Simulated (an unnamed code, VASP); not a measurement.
Two plane-wave programs on InSe

```
CELL_PARAMETERS angstrom
3.97982 0.00000 0.00000
-1.98991 3.44662 0.00000
0.00000 0.00000 30.31000
ATOMIC_POSITIONS crystal
Se 0.66667 0.33333 0.23852
Se 0.66667 0.33333 0.41446
In 0.33333 0.66667 0.28095
In 0.33333 0.66667 0.37202
```

Alike in both runs: task single point; functional PBEsol; dispersion D4; k mesh 12 × 12 × 1; occupations gaussian, width 0.04 eV; no spin polarisation.

|  | VASP | unnamed code |
| --- | --- | --- |
| version | VASP 6.6.1 | unnamed code |
| potentials or method | VASP PAW PBE potentials, release 64 (Se, In_d), cutoff 400 eV | scalar-relativistic, plane waves, PAW |
| valence electrons in the cell | 38 | 58 |

```csv
,VASP,unnamed code,unnamed code less VASP
gap on the k mesh at the Fermi level (eV),1.70,1.71,+0.009
least direct gap on the mesh (eV),1.78,1.79,+0.008
rms of the force components (eV/Å),0.010,0.001,-0.0090
```

VASP's potentials were made for PBE, not for PBEsol, and the unnamed code warns of the same on its side. VASP's potentials hold 38 valence electrons a cell and the unnamed code's 58, so a difference there can come from the potentials and not from the codes.

Run times:

- unnamed code: 12 s of wall time on 2 threads of an Intel Xeon Platinum 8488C (Sapphire Rapids), started by `dft run input.yaml --threads 2 --pin off --max-ram 5120MiB --backend cpu --events-out ev --progress --plain --runs-dir out`.

Each time is that of a single run on a host shared with other jobs, which can slow it. A run may also have computed things that aren't shown. The unnamed code was a development build.
